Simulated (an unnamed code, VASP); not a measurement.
TiC in VASP and in the unnamed code

```
Ti C
1.0
     0.00000    2.09908    2.22892
     2.09908    0.00000    2.22892
     2.09908    2.09908    0.00000
Ti C
1 1
Direct
  0.00000 0.00000 0.00000
  0.50000 0.50000 0.50000
```

Change from the starting cell: strain -0.030 along x and y, +0.030 along z, atoms carried along.

Alike in both runs: task single point; functional r2SCAN; k mesh 18 × 18 × 18; occupations gaussian, width 0.15 eV; no spin polarisation.

|  | VASP | unnamed code |
| --- | --- | --- |
| version | VASP 6.6.1 | unnamed code |
| potentials or method | VASP PAW PBE potentials, release 64 (Ti_sv, C) | scalar-relativistic, plane waves, PAW |
| plane-wave cutoff (eV) | 520 | 500 |
| valence electrons in the cell | 16 | 16 |

```csv
,VASP,unnamed code,unnamed code less VASP
gap on the k mesh at the Fermi level (eV),none,none,-
pressure (GPa),11.6,10.6,-0.99
"traceless stress, the component that is largest in VASP (GPa)",-17.22,-17.00,+0.213
```

VASP's potentials were made for PBE, not for r2SCAN. A gap of «none» marks a metal or a gap that the smearing closes. With one functional, cell and mesh, what is left measures potentials, basis and numerics.

Time and hardware:

- unnamed code: 11 s of wall time on 1 thread of an Intel Xeon at 2.7 GHz, started by `dft run input.yaml --threads 1 --pin off --max-ram 2560MiB --backend cpu --events-out ev --progress --plain --runs-dir out`.

Each run was timed once on a shared host, so it is rough. A run may also have computed things that aren't shown. The unnamed code was a development build.
